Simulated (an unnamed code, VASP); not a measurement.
# One calculation of Hg, two programs

Contents of INCAR:

```
SYSTEM = Hg
  ALGO = Fast
  EDIFF = 1E-6
  ENCUT = 520
  GGA = PE
  ISIF = 2
  ISMEAR = 0
  IVDW = 12
  LASPH = .True.
  LCHARG = .False.
  LREAL = .False.
  LWAVE = .False.
  NBANDS = 19
  NELM = 80
  PREC = Accurate
  SIGMA = 0.15
```

KPOINTS

```
k-points
0
Gamma
  24 24 12
  0 0 0
```

The input POSCAR:

```
Hg
1.0
    3.5287077866      0.0000000000      0.0000000000
   -1.7643538933      3.0559505858      0.0000000000
    0.0000000000      0.0000000000      4.7611263368
Hg
2
Direct
    0.6666666667      0.3333333333      0.7500000000
    0.3333333333      0.6666666667      0.2500000000
```

Input for the unnamed code:

```yaml
crystal:
  lattice:
    - [3.5287077866, 0.0, 0.0]
    - [-1.7643538933, 3.0559505858, 0.0]
    - [0.0, 0.0, 4.7611263368]
  atoms:
    - { symbol: Hg, position: [0.6666666667, 0.3333333333, 0.75] }
    - { symbol: Hg, position: [0.3333333333, 0.6666666667, 0.25] }
basis:
  ecutwfc: 420
kpoints:
  mp_grid: { grid: [24, 24, 12] }
hamiltonian:
  xc: pbe
  dispersion: d3bj
scf:
  occupations: { method: gaussian, width: 0.15 }
output:
  forces: true
  stress: true
  eigenvalues: true
```

Alike in both runs: task single point; functional PBE; dispersion D3(BJ); k mesh 24 × 24 × 12; occupations gaussian, width 0.15 eV; no spin polarisation.

|  | VASP | unnamed code |
| --- | --- | --- |
| version | VASP 6.6.1 | unnamed code |
| potentials or method | VASP PAW PBE potentials, release 64 (Hg) | scalar-relativistic, plane waves, PAW |
| plane-wave cutoff (eV) | 520 | 420 |
| valence electrons in the cell | 24 | 40 |

The unnamed code gave:

```
gap on the k mesh at the Fermi level (eV)                     : none
pressure (GPa)                                                : -0.1
traceless stress, the component that is largest in VASP (GPa) : 0.05
```

**Question.** Estimate VASP's values.

**Answer.** gap on the k mesh at the Fermi level (eV): none; pressure (GPa): 0.1; traceless stress, the component that is largest in VASP (GPa): 0.16.

A gap of «none» marks a metal or a gap that the smearing closes. VASP's potentials hold 24 valence electrons a cell and the unnamed code's 40, so a difference there can come from the potentials and not from the codes.

Spin-orbit coupling is off throughout.

How long it took:

|  | unnamed code | VASP |
| --- | --- | --- |
| wall time | 21 s | not given |
| run on | 1 thread | 1 core |
| processor | Arm Neoverse V1 | Intel Xeon Platinum 8259CL (Skylake/Cascade Lake) |
| launch command | `dft run input.yaml --threads 1 --pin off --max-ram 2560MiB --backend cpu --events-out ev --progress --plain --runs-dir out` | `mpirun -np 1 vasp_std > vasp.out` |

Each time is that of a single run on a host shared with other jobs, which can slow it. A time includes anything else that the run computed. The unnamed code was a development build.
